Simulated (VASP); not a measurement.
## SiC: relaxation of cell and atoms with r2SCAN

Crystal: SiC.

```xyz
2
Lattice="0.0000 2.1897 2.1897 2.1897 0.0000 2.1897 2.1897 2.1897 0.0000" Properties=species:S:1:pos:R:3 pbc="T T T"
Si    1.0948    1.0948    1.0948
C     0.0000    0.0000    0.0000
```

| Item | Value |
| --- | --- |
| Program | VASP 6.6.1 |
| Task | relaxation of cell and atoms |
| Functional | r2SCAN |
| Potentials or basis | VASP PAW PBE potentials, release 64 (Si, C) |
| Cutoff | 660 eV |
| k mesh | 10 × 10 × 10 |
| Occupations | gaussian, width 0.02 eV |
| Spin | no spin polarisation |
| Dipole correction | no |
| Further INCAR settings | ALGO = Normal; EDIFF = 1e-07; IBRION = 2; EDIFFG = -0.02; NSW = 70; ISIF = 3 |

```
Relaxed volume                        : 10.32 Å³/atom
Relaxed cell                          : a = 3.079 Å, b = 3.079 Å, c = 3.079 Å, α = 60.00°, β = 60.00°, γ = 60.00°
Space group after relaxing (to 0.1 Å) : F-43m (No. 216)
Energy gained by relaxing             : 2.2 meV/atom
Ionic steps                           : 3
Pressure after relaxing               : 0.0 GPa
Band gap on the k mesh                : 1.73 eV (least direct gap 5.06 eV)
```

Step by step:
| step | energy change (eV) | largest force (eV/Å) | pressure (GPa) | volume (Å³) |
| --- | --- | --- | --- | --- |
| 1 | 0.0000 | 0.0000 | -3.86 | 21.00 |
| 2 | 0.0011 | 0.0000 | 4.57 | 20.24 |
| 3 | -0.0045 | 0.0000 | -0.01 | 20.63 |

Final structure:
```
Si C
1.0
     0.00000    2.17691    2.17691
     2.17691    0.00000    2.17691
     2.17691    2.17691    0.00000
Si C
1 1
Cartesian
  1.0885 1.0885 1.0885
  0.0000 0.0000 0.0000
```

Levels at points of the mesh, in eV from the valence-band top:
| k point | band 2 | band 3 | band 4 | band 5 | band 6 | band 7 |
| --- | --- | --- | --- | --- | --- | --- |
| (0.00, 0.00, 0.00) | 0.00 | 0.00 | 0.00 | 6.87 | 7.87 | 7.87 |
| (0.50, 0.00, 0.00) | -8.83 | -1.11 | -1.11 | 6.02 | 7.77 | 7.77 |
| (0.50, 0.50, 0.00) | -8.06 | -3.34 | -3.34 | 1.73 | 4.84 | 15.17 |

Wall time 4.2 min on 1 thread of Intel(R) Xeon(R) Processor (Emerald Rapids), on a shared host, peak memory 0.17 GiB.

Caveat: the PAW data sets were made with another functional, which shifts forces and pressure a little. A k mesh can miss the band edges.
